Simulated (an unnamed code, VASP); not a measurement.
# Two plane-wave programs on Ga2AsP

```
P Ga As
1.0
     4.01776    0.00000    0.00000
     0.00000    4.01776    0.00000
     0.00000    0.00000    5.67274
P Ga As
1 2 1
Direct
  0.00000 0.00000 0.00000
  0.00000 0.50000 0.75904
  0.50000 0.00000 0.24096
  0.50000 0.50000 0.50000
```

Alike in both runs: task single point; functional PBE; k mesh 6 × 6 × 4; no spin polarisation.

```csv
,VASP,unnamed code
version,VASP 6.6.1,unnamed code
potentials or method,"VASP PAW PBE potentials, release 64 (P, Ga_d, As)","plane waves, PAW"
plane-wave cutoff (eV),520,420
occupations,"gaussian, width 0.01 eV",fixed
valence electrons in the cell,36,46
```

The unnamed code gave:

| Property | Result |
| --- | --- |
| gap on the k mesh at the Fermi level (eV) | 0.59 |
| pressure (GPa) | -1.9 |
| rms of the force components (eV/Å) | 0.004 |

**Question.** Which values does VASP return?

**Answer.** gap on the k mesh at the Fermi level (eV): 0.59; pressure (GPa): -1.8; rms of the force components (eV/Å): 0.001.

VASP's potentials hold 36 valence electrons a cell and the unnamed code's 46, so a difference there can come from the potentials and not from the codes.

Cost of the runs:

- unnamed code: 3.4 s of wall time on 2 threads of an Arm Neoverse V2, started by `dft run input.yaml --threads 2 --pin off --max-ram 2764MiB --backend cpu --events-out ev --progress --plain --runs-dir out`.

Each run was timed once on a shared host, so it is rough. A run may also have computed things that aren't shown. The unnamed code was a development build. These times show the scale of the cost.
